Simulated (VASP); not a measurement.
# As in VASP: single point with PBE+D3(BJ)

Aim: the single point of As with PBE+D3(BJ).

Program: VASP 6.6.1. These are calculated values, not measurements. Logs are shortened: lines on timing, memory, paths and dates and some standing lists are left out, and cuts for length are marked.

### 1 The cell of the first run

The cell holds a slab with vacuum, 2 atoms: a = 3.571 Å, b = 3.571 Å, c = 32.615 Å, α = 90.00°, β = 90.00°, γ = 120.00°.

### 2 Single point, PBE+D3(BJ)

INCAR

```
SYSTEM = As
  ALGO = Normal
  DIPOL = 0.5 0.5 0.758
  EDIFF = 1E-6
  ENCUT = 400
  GGA = PE
  GGA_COMPAT = .False.
  IDIPOL = 3
  ISIF = 2
  ISMEAR = 0
  IVDW = 12
  LASPH = .True.
  LCHARG = .True.
  LDIPOL = .True.
  LELF = .True.
  LREAL = .False.
  LVACPOTAV = .True.
  LVHAR = .True.
  LWAVE = .False.
  NBANDS = 22
  NELM = 120
  NELMDL = -8
  PREC = Accurate
  SIGMA = 0.04
```

KPOINTS

```
k-points
0
Gamma
  12 12 1
  0 0 0
```

POSCAR

```
As
1.0
    3.5708955624      0.0000000000      0.0000000000
   -1.7854477812      3.0924862713      0.0000000000
    0.0000000000      0.0000000000     32.6154301971
As
2
Direct
    0.6666666667      0.3333333333      0.7369574664
    0.3333333333      0.6666666667      0.7799203492
```

Potentials or basis: VASP PAW PBE potentials, release 64 (As_d).

Command:

```sh
> cat potpaw_PBE.64/As_d/POTCAR > POTCAR
> mpirun -np 1 vasp_std > vasp.out
```

OUTCAR:

```text
SYSTEM = As
   EDIFF = 1E-6
   ENCUT = 400
   GGA = PE
   ISIF = 2
   ISMEAR = 0
   IVDW = 12
   LASPH = .True.
   LREAL = .False.
   NELM = 120
   NELMDL = -8
   PREC = Accurate
 IVDW          = 12

 ion  position               nearest neighbor table
   1  0.667  0.333  0.737-   2 2.49   2 2.49   2 2.49
   2  0.333  0.667  0.780-   1 2.49   1 2.49   1 2.49

  LATTYP: Found a hexagonal cell.
 ALAT       =     3.5708955624
 C/A-ratio  =     9.1336835892

  Lattice vectors:

 A1 = (   3.5708955624,   0.0000000000,   0.0000000000)
 A2 = (  -1.7854477812,   3.0924862713,   0.0000000000)
 A3 = (   0.0000000000,   0.0000000000,  32.6154301971)

Analysis of symmetry for initial positions (statically):
=====================================================================
 Subroutine PRICEL returns:
 Original cell was already a primitive cell.

 Routine SETGRP: Setting up the symmetry group for a
 hexagonal supercell.

 Subroutine GETGRP returns: Found 12 space group operations
 (whereof  6 operations were pure point group operations)
 out of a pool of 24 trial point group operations.

The static configuration has the point symmetry C_3v.
 The point group associated with its full space group is D_3d.

Analysis of symmetry for dynamics (positions and initial velocities):
=====================================================================
 Subroutine PRICEL returns:
 Original cell was already a primitive cell.

 Routine SETGRP: Setting up the symmetry group for a
 hexagonal supercell.

 Subroutine GETGRP returns: Found 12 space group operations
 (whereof  6 operations were pure point group operations)
 out of a pool of 24 trial point group operations.

The dynamic configuration has the point symmetry C_3v.
 The point group associated with its full space group is D_3d.

 Subroutine INISYM returns: Found 12 space group operations
 (whereof  6 operations are pure point group operations),
 and found     1 'primitive' translations

----------------------------------------------------------------------------------------

                                     Primitive cell

  volume of cell :     360.1704

  direct lattice vectors                    reciprocal lattice vectors
     3.570895562  0.000000000  0.000000000     0.280041794  0.161682205  0.000000000
    -1.785447781  3.092486271  0.000000000     0.000000000  0.323364410  0.000000000
     0.000000000  0.000000000 32.615430197     0.000000000  0.000000000  0.030660335

  length of vectors
     3.570895562  3.570895562 32.615430197     0.323364410  0.323364410  0.030660335

  position of ions in fractional coordinates (direct lattice)
     0.666666667  0.333333333  0.736957466
     0.333333333  0.666666667  0.779920349

  ion indices of the primitive-cell ions
   primitive index   ion index
                 1           1
                 2           2

----------------------------------------------------------------------------------------

 KPOINTS: k-points

Automatic generation of k-mesh.
 Grid dimensions read from file:
 generate k-points for:   12   12    1

 Generating k-lattice:

  Cartesian coordinates                     Fractional coordinates (reciprocal lattice)
     0.023336816  0.013473517  0.000000000     0.083333333  0.000000000  0.000000000
     0.000000000  0.026947034  0.000000000     0.000000000  0.083333333  0.000000000
     0.000000000  0.000000000  0.030660335     0.000000000  0.000000000  1.000000000

  Length of vectors
     0.026947034  0.026947034  0.030660335

  Shift w.r.t. Gamma in fractional coordinates (k-lattice)
     0.000000000  0.000000000  0.000000000

 Subroutine IBZKPT returns following result:
 ===========================================

 Found     19 irreducible k-points:

 Following reciprocal coordinates:
            Coordinates               Weight
  0.000000  0.000000  0.000000      1.000000
  0.083333  0.000000  0.000000      6.000000
  0.166667  0.000000  0.000000      6.000000
  0.250000 -0.000000  0.000000      6.000000
  0.333333 -0.000000  0.000000      6.000000
  0.416667  0.000000  0.000000      6.000000
[... 11 lines left out ...]
  0.333333  0.250000  0.000000     12.000000
  0.333333  0.333333  0.000000      2.000000
   k-points           NKPTS =     19   k-points in BZ     NKDIM =     19   number of bands    NBANDS=     22
   number of dos      NEDOS =    301   number of ions     NIONS =      2
   total plane-waves  NPLWV = 124416
   dimension x,y,z NGX =    24 NGY =   24 NGZ =  216
   dimension x,y,z NGXF=    48 NGYF=   48 NGZF=  432
   ions per type =               2
   NGX,Y,Z   is equivalent  to a cutoff of  11.17, 11.17, 11.01 a.u.
   NGXF,Y,Z  is equivalent  to a cutoff of  22.35, 22.35, 22.02 a.u.
 SYSTEM =  As
   PREC   = accura    normal or accurate (medium, high low for compatibility)
   ISTART =      0    job   : 0-new  1-cont  2-samecut
   ICHARG =      2    charge: 1-file 2-atom 10-const
   ISPIN  =      1    spin polarized calculation?
   LNONCOLLINEAR =      F non collinear calculations
   LSORBIT =      F    spin-orbit coupling
   LASPH  =      T    aspherical Exc in radial PAW
   ENCUT  =  400.0 eV  29.40 Ry    5.42 a.u.   5.82  5.82 53.19*2*pi/ulx,y,z
   NELM   =    120;   NELMIN=  2; NELMDL= -8     # of ELM steps
   EDIFF  = 0.1E-05   stopping-criterion for ELM
   LREAL  =      F    real-space projection
   EDIFFG = 0.1E-04   stopping-criterion for IOM
   NSW    =      0    number of steps for IOM
   IBRION =     -1    ionic relax: 0-MD 1-quasi-New 2-CG
   NFREE  =      0    steps in history (QN), initial steepest desc. (CG)
   ISIF   =      2    stress and relaxation
   ISYM   =      2    0-nonsym 1-usesym 2-fastsym
   POTIM  = 0.5000    time-step for ionic-motion
   TEBEG  =    0.0;   TEEND  =   0.0 temperature during run
   PSTRESS=    0.0 pullay stress
   NELECT =      30.0000    total number of electrons
   NUPDOWN=      -1.0000    fix difference up-down
   EMIN   =  10.00;   EMAX   =-10.00  energy-range for DOS
   EFERMI =   0.00;   METHOD = LEGACY
   ISMEAR =     0;   SIGMA  =   0.04  broadening in eV -4-tet -1-fermi 0-gaus
   EFERMI_NEDOS =   21; number of points for ismear=-14 and -15
   IALGO  =     38    algorithm
   IMIX   =      4    mixing-type and parameters
     AMIX     =   0.40;   BMIX     =  1.00
     AMIX_MAG =   1.60;   BMIX_MAG =  1.00
  volume/ion in A,a.u.               =     180.09      1215.27
  Fermi-wavevector in a.u.,A,eV,Ry     =   0.714956  1.351071  6.954780  0.511162
  Thomas-Fermi vector in A             =   1.802991
   LORBIT       =      0    0 simple, 1 ext, 2 COOP (PROOUT), +10 PAW based schemes
   GGA     = PE    functional components
   LHFCALC =     F    Hartree Fock is set to
   AEXX    =    0.0000 exact exchange contribution
   IVDW    =    12    specifies the selected vdW correction
   LEPSILON=     F    determine dielectric tensor
   LRPA    =     F    only Hartree local field effects (RPA)
 non-spin polarized calculation
 Gauss-broadening in eV      SIGMA  =   0.04
  energy-cutoff  :      400.00
  volume of cell :      360.17
 maximum number of plane-waves:      6582
 NGX is ok and might be reduce to    24

 number of electron      30.0000013 magnetization

 dipolmoment           0.000000      0.000000     -0.000001 electrons x Angstroem

 Free energy of the ion-electron system (eV)
  ---------------------------------------------------
  ext. energy  EPLUGINS =         0.00000000
  ---------------------------------------------------
  free energy    TOTEN  =        -9.35529372 eV

  energy without entropy =       -9.35529372  energy(sigma->0) =       -9.35529372

 E-fermi :  -4.0747     XC(G=0):  -1.7220

 val. band max:       -4.2845402226   @ k =   0.0000   0.0000   0.0000
 cond. band min:      -2.7476523735   @ k =   0.3333  -0.0000   0.0000
 fundamental gap:      1.5368878491
 Fermi energy:        -4.0747165903

 k-point     1 :       0.0000    0.0000    0.0000
  band No.  band energies     occupation
      1     -39.5015      2.00000
      2     -39.5015      2.00000
      3     -39.4616      2.00000
      4     -39.4616      2.00000
      5     -39.4114      2.00000
      6     -39.3866      2.00000
[... 14 lines left out ...]
     21       1.0193      0.00000
     22       1.2079      0.00000

 k-point     2 :       0.0833    0.0000    0.0000
  band No.  band energies     occupation
      1     -39.5013      2.00000
      2     -39.4995      2.00000
      3     -39.4611      2.00000
      4     -39.4600      2.00000
      5     -39.4111      2.00000
      6     -39.3877      2.00000
[... 14 lines left out ...]
     21       1.1288      0.00000
     22       1.3198      0.00000

 k-point     3 :       0.1667    0.0000    0.0000
  band No.  band energies     occupation
      1     -39.5007      2.00000
      2     -39.4937      2.00000
      3     -39.4595      2.00000
      4     -39.4553      2.00000
      5     -39.4105      2.00000
      6     -39.3909      2.00000
[... 14 lines left out ...]
     21       1.4559      0.00000
     22       1.6487      0.00000

 k-point     4 :       0.2500   -0.0000    0.0000
  band No.  band energies     occupation
      1     -39.4998      2.00000
      2     -39.4854      2.00000
      3     -39.4564      2.00000
      4     -39.4484      2.00000
      5     -39.4096      2.00000
      6     -39.3960      2.00000
[... 14 lines left out ...]
     21       1.9973      0.00000
     22       2.1704      0.00000

 k-point     5 :       0.3333   -0.0000    0.0000
  band No.  band energies     occupation
      1     -39.4987      2.00000
      2     -39.4775      2.00000
      3     -39.4499      2.00000
      4     -39.4399      2.00000
      5     -39.4097      2.00000
      6     -39.4027      2.00000
[... 292 lines left out ...]
 k-point    17 :       0.2500    0.2500    0.0000
  band No.  band energies     occupation
      1     -39.4993      2.00000
      2     -39.4601      2.00000
      3     -39.4478      2.00000
      4     -39.4274      2.00000
      5     -39.4175      2.00000
      6     -39.4074      2.00000
[... 14 lines left out ...]
     21       3.8103      0.00000
     22       3.9841      0.00000

 k-point    18 :       0.3333    0.2500    0.0000
  band No.  band energies     occupation
      1     -39.4992      2.00000
      2     -39.4542      2.00000
      3     -39.4414      2.00000
      4     -39.4276      2.00000
      5     -39.4172      2.00000
      6     -39.4091      2.00000
[... 14 lines left out ...]
     21       4.2363      0.00000
     22       4.7897      0.00000

 k-point    19 :       0.3333    0.3333    0.0000
  band No.  band energies     occupation
      1     -39.4993      2.00000
      2     -39.4448      2.00000
      3     -39.4448      2.00000
      4     -39.4331      2.00000
      5     -39.4101      2.00000
      6     -39.4064      2.00000
[... 14 lines left out ...]
     21       4.6978      0.00000
     22       5.5182      0.00000

------------------------ aborting loop because EDIFF is reached ----------------------------------------

 Edisp (eV)   -0.42355

 E8    (eV) :    -0.1922

  FORCE on cell =-STRESS in cart. coord.  units (eV):
  Direction    XX          YY          ZZ          XY          YZ          ZX
  --------------------------------------------------------------------------------------
  -------------------------------------------------------------------------------------
  Total      -0.07282    -0.07282    -0.09158     0.00000     0.00000     0.00000
  in kB      -0.32391    -0.32391    -0.40739     0.00000     0.00000     0.00000
  external pressure =       -0.35 kB  Pullay stress =        0.00 kB

 VOLUME and BASIS-vectors are now :
 -----------------------------------------------------------------------------
  energy-cutoff  :      400.00
  volume of cell :      360.17
      direct lattice vectors                 reciprocal lattice vectors
     3.570895562  0.000000000  0.000000000     0.280041794  0.161682205  0.000000000
    -1.785447781  3.092486271  0.000000000     0.000000000  0.323364410  0.000000000
     0.000000000  0.000000000 32.615430197     0.000000000  0.000000000  0.030660335

 POSITION                                       TOTAL-FORCE (eV/Angst)
 -----------------------------------------------------------------------------------
      1.78545      1.03083     24.03618        -0.000000     -0.000000      0.012891
     -0.00000      2.06166     25.43744         0.000000      0.000000     -0.012891
 -----------------------------------------------------------------------------------
    total drift:                               -0.000000      0.000000      0.000445

  FREE ENERGIE OF THE ION-ELECTRON SYSTEM (eV)
  ---------------------------------------------------
  free  energy   TOTEN  =        -9.7788461454 eV

  energy  without entropy=       -9.7788461454  energy(sigma->0) =       -9.77884615

 vacuum level on the upper side and lower side of the slab         0.972         0.972
```

Wall time 2.6 min (1 thread of AMD EPYC 7R43 (Zen 3), shared host); peak memory 0.32 GiB.

What came out:

```yaml
Free_energy: -9.7788 eV
Largest_force: 0.013 eV/Å
Band_gap_on_the_k_mesh: 1.54 eV (least direct gap 2.04 eV)
Dispersion_energy_per_atom: -0.212 eV
```

Forces on the atoms (eV/Å):
```
As   0.000  0.000  0.013
As   0.000  0.000 -0.013
```
